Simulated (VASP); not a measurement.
AlAs: single point with PBE+D3(BJ)

AlAs, a slab with vacuum:

```xyz
4
Lattice="4.0382 0.0000 0.0000 -2.0191 3.4972 0.0000 0.0000 0.0000 18.4173" Properties=species:S:1:pos:R:3 pbc="T T T"
Al    0.0000    2.3314    5.2671
Al    1.6826    1.7486    7.2192
As    2.0191    1.1657    4.5000
As   -0.3365    2.9143    7.9863
```

This cell differs from its parent crystal: layers slid over each other, then relaxed in part.

```json
{
 "Program": "VASP 6.6.1",
 "Task": "single point",
 "Functional": "PBE",
 "Dispersion": "D3(BJ)",
 "Potentials or basis": "VASP PAW PBE potentials, release 64 (Al, As)",
 "Cutoff": "400 eV",
 "k mesh": "9 × 9 × 1",
 "Occupations": "gaussian, width 0.05 eV",
 "Spin": "no spin polarisation",
 "Dipole correction": "yes",
 "Further INCAR settings": "ALGO = Normal; EDIFF = 1e-06; NBANDS = 16; NELMDL = -8"
}
```

The largest force is 0.834 eV/Å and the band gap on the k mesh is 1.25 eV (least direct gap 1.67 eV). The dispersion energy per atom is -0.223 eV.

Forces on the atoms (eV/Å):
```
Al  -0.658  0.512  0.009
Al   0.658 -0.512 -0.009
As  -0.055  0.308 -0.026
As   0.055 -0.308  0.026
```

Levels at points of the mesh, in eV from the valence-band top:
```
           k point  band 4  band 5  band 6  band 7  band 8  band 9  band 10  band 11  band 12  band 13
(0.00, 0.00, 0.00)   -0.90   -0.81   -0.79   -0.27    0.00    1.67     2.20     3.49     4.07     4.24
```

Wall time 2.9 min on 1 thread of Intel Xeon 8481C, with other jobs on the host, peak memory 0.35 GiB.

Caveat: the cell differs from its parent crystal (layers slid over each other, then relaxed in part).
